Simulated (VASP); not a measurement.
Write the native input for VASP 6.6.1 that does the following.

| Item | Value |
| --- | --- |
| Task | single point |
| Functional | PBE |
| Potentials or basis | VASP PAW PBE potentials, release 64 (Zr_sv, C) |
| Cutoff | 520 eV |
| k mesh | 6 × 6 × 2 |
| Occupations | gaussian, width 0.1 eV |
| Spin | no spin polarisation |
| Dipole correction | no |
| Further INCAR settings | ALGO = Normal; EDIFF = 1e-06; NBANDS = 42 |

The structure of ZrC lies in POSCAR:

```
ZrC
1.0
    3.4257056300      0.0000000000      0.0000000000
   -1.7128528200      2.9667481000      0.0000000000
    0.0000000000      0.0000000000     13.1282867200
Zr C
4 4
Direct
    0.6666666700      0.3333333300      0.8771510100
    0.3333333300      0.6666666700      0.1228489900
    0.3333333300      0.6666666700      0.3771510100
    0.6666666700      0.3333333300      0.6228489900
    0.0000000000      0.0000000000      0.0000000000
    0.0000000000      0.0000000000      0.5000000000
    0.6666666700      0.3333333300      0.2500000000
    0.3333333300      0.6666666700      0.7500000000
```

The cell was generated, and may not be a known phase.

The input as run:

INCAR

```
SYSTEM = ZrC
PREC = Accurate
ENCUT = 520
EDIFF = 1E-6
ISMEAR = 0
SIGMA = 0.1
LREAL = .FALSE.
LASPH = .TRUE.
NELM = 100
ALGO = Normal
ISIF = 2
LWAVE = .FALSE.
LCHARG = .TRUE.
GGA = PE
LELF = .TRUE.
LVHAR = .TRUE.
NBANDS = 42
```

KPOINTS

```
Automatic mesh
0
G
  6 6 2
  0 0 0
```

Potentials or basis: VASP PAW PBE potentials, release 64 (Zr_sv, C).

Command:

```console
$ cat potpaw_PBE.64/Zr_sv/POTCAR potpaw_PBE.64/C/POTCAR > POTCAR
$ mpirun -np 1 vasp_std > vasp.out
```

It gave:

```
Pressure               : -29.0 GPa
Largest force          : 0.738 eV/Å
Band gap on the k mesh : zero (bands 32 and 33 overlap by 1.35 eV)
```

Caveat: the stress differs along the axes, from -50 to -18 GPa.

Wall time 2.6 min on 1 thread of Intel(R) Xeon(R) Platinum 8488C (Sapphire Rapids) (shared host), peak memory 0.27 GiB.
